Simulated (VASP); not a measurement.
# NaI: single point with r2SCANh

Crystal: NaI.

```xyz
2
Lattice="0.0000 3.2296 3.2296 3.2296 0.0000 3.2296 3.2296 3.2296 0.0000" Properties=species:S:1:pos:R:3 pbc="T T T"
Na    0.0000    0.0000    0.0000
I     3.2296    3.2296    3.2296
```

```json
{"Program": "VASP 6.6.1", "Task": "single point", "Functional": "r2SCANh", "Potentials or basis": "VASP PAW PBE potentials, release 64 (Na_pv, I)", "Cutoff": "520 eV", "k mesh": "6 × 6 × 6", "Occupations": "gaussian, width 0.01 eV", "Spin": "no spin polarisation"}
```

- Pressure: -0.1 GPa
- Band gap on the k mesh: 5.00 eV

Levels at points of the mesh, in eV from the valence-band top:
| k point | band 5 | band 6 | band 7 | band 8 | band 9 | band 10 |
| --- | --- | --- | --- | --- | --- | --- |
| (0.00, 0.00, 0.00) | 0.00 | 0.00 | 0.00 | 5.00 | 9.11 | 9.11 |
| (0.50, 0.00, 0.00) | -2.29 | -0.31 | -0.31 | 6.26 | 8.70 | 8.70 |
| (0.50, 0.50, 0.00) | -2.03 | -0.80 | -0.80 | 5.81 | 6.59 | 11.41 |

Run time: 95 min on 1 thread of Intel Xeon 8259CL, with other jobs on the host, peak memory 0.26 GiB.

Caveat: the PAW data sets were made with another functional, which shifts forces and pressure a little; spin-orbit coupling is left out, which moves the levels of the heavy elements.
